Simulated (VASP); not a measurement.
The system is La2SnO.

```
La Sn O
1.0
     5.91774    0.00000    0.00000
    -2.95887    5.12492    0.00000
     0.00000    0.00000    3.18537
La Sn O
2 1 1
Direct
  0.66667 0.33333 0.50000
  0.33333 0.66667 0.50000
  0.00000 0.00000 0.00000
  0.00000 0.00000 0.50000
```

The cell was generated, and may not be a known phase.

```yaml
Program: VASP 6.6.1
Task: relaxation of cell and atoms
Functional: PBE
Potentials_or_basis: VASP PAW PBE potentials, release 64 (La, Sn_d, O)
Cutoff: 600 eV
k_mesh: 3 × 3 × 4
Occupations: gaussian, width 0.15 eV
Spin: no spin polarisation
```

At the start: pressure 37.7 GPa; volume 24.15 Å³/atom.

Problem. Where does the relaxation end?

Solution. Over 11 steps the energy falls by 1971.3 meV/atom and the volume is 25.71 Å³/atom (+6.5 %); space group P6/mmm (No. 191, to 0.1 Å) before and after.

Step by step:
```
step  energy change (eV)  largest force (eV/Å)  pressure (GPa)  volume (Å³)
   1              0.0000                0.0000           37.71        96.61
   2             -2.6575                0.0000          -12.68       177.85
   3             -6.9187                0.0000           -6.81       131.90
   4             -6.9790                0.0000           -6.00       129.65
   5             -7.0091                0.0000           -4.66       126.54
   6             -7.0086                0.0000           -4.93       127.14
   7             -7.6342                0.0000           -3.59       113.53
   8             -7.8710                0.0000           -0.48       104.10
   9             -7.8807                0.0000            0.87       101.32
  10             -7.8813                0.0000            0.61       101.82
  11             -7.8852                0.0000           -0.30       102.84
```

Final structure:
```yaml
crystal:
  lattice:
    - [5.25113, 0.00000, 0.00000]
    - [-2.62556, 4.54761, 0.00000]
    - [0.00000, 0.00000, 4.30670]
  atoms:
    - { symbol: La, position: [0.66667, 0.33333, 0.50000] }
    - { symbol: La, position: [0.33333, 0.66667, 0.50000] }
    - { symbol: Sn, position: [0.00000, 0.00000, 0.00000] }
    - { symbol: O, position: [0.00000, 0.00000, 0.50000] }
```

Caveat: the k points lie up to 0.46 Å⁻¹ apart in the final cell, too coarse for converged energies and pressures of a metal; a cell axis changed by over 15 % at a fixed basis, so the end point is rough.

Run time: the PBE cell relaxation behind this (4 atoms in its input) took 14 min of wall time on one MPI rank of Intel Xeon (Emerald Rapids). The command was `mpirun -np 1 vasp_std > vasp.out`. The host was shared with other jobs, which can slow a run.
